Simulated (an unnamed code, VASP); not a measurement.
# GeCl2 in VASP and in the unnamed code

```
CELL_PARAMETERS angstrom
0.00000 3.37453 3.37453
3.37453 0.00000 3.37453
3.37453 3.37453 0.00000
ATOMIC_POSITIONS crystal
Ge 0.00000 0.00000 0.00000
Cl 0.25000 0.25000 0.25000
Cl 0.75000 0.75000 0.75000
```

Alike in both runs: task single point; functional PBE; k mesh 6 × 6 × 6; occupations gaussian, width 0.02 eV; no spin polarisation.

|  | VASP | unnamed code |
| --- | --- | --- |
| version | VASP 6.6.1 | unnamed code |
| potentials or method | VASP PAW PBE potentials, release 64 (Ge_d, Cl) | scalar-relativistic, plane waves, PAW |
| plane-wave cutoff (eV) | 520 | 420 |
| valence electrons in the cell | 28 | 28 |

|  | VASP | unnamed code | unnamed code less VASP |
| --- | --- | --- | --- |
| gap on the k mesh at the Fermi level (eV) | 2.73 | 2.72 | -0.002 |
| least direct gap on the mesh (eV) | 2.91 | 2.91 | -0.001 |
| pressure (GPa) | -2.4 | -2.2 | +0.11 |

How long it took:

|  | VASP | unnamed code |
| --- | --- | --- |
| wall time | not given | 0.63 s |
| run on | 1 core | 1 thread |
| processor | Intel Xeon Platinum 8488C (Sapphire Rapids) | AMD EPYC 9R45 (Zen 5) |
| launch command | `mpirun -np 1 vasp_std > vasp.out` | `dft run input.yaml --threads 1 --pin off --max-ram 2048MiB --backend cpu --events-out ev --progress --plain --runs-dir out` |

Each time is that of a single run on a shared host, so it is rough. A run may also have computed things that aren't shown. The unnamed code was a development build.
